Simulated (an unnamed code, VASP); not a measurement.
## One calculation of HfO2, two programs

```
CELL_PARAMETERS angstrom
0.00000 2.53631 2.53631
2.53631 0.00000 2.53631
2.53631 2.53631 0.00000
ATOMIC_POSITIONS crystal
Hf 0.00000 0.00000 0.00000
O 0.25000 0.25000 0.25000
O 0.75000 0.75000 0.75000
```

Alike in both runs: functional PBE; dispersion D3(BJ); k mesh 7 × 7 × 7; no spin polarisation.

The unnamed code relaxed the structure, and its values are those at the end. VASP's run is a single point on that final structure, the one shown.

```csv
,VASP,unnamed code
version,VASP 6.6.1,unnamed code
potentials or method,"VASP PAW PBE potentials, release 64 (Hf_pv, O), cutoff 600 eV","plane waves, PAW"
occupations,"gaussian, width 0.01 eV",fixed
valence electrons in the cell,22,38
```

VASP gave:

```
pressure (GPa) : -4.0
```

Q: What did the unnamed code give for the same quantities?

A: Pressure (GPa): 0.0.

One of these differences is far larger than is usual between the two programs; its cause wasn't traced. VASP's potentials hold 22 valence electrons a cell and the unnamed code's 38, so a difference there can come from the potentials and not from the codes.

Spin-orbit coupling is off throughout.
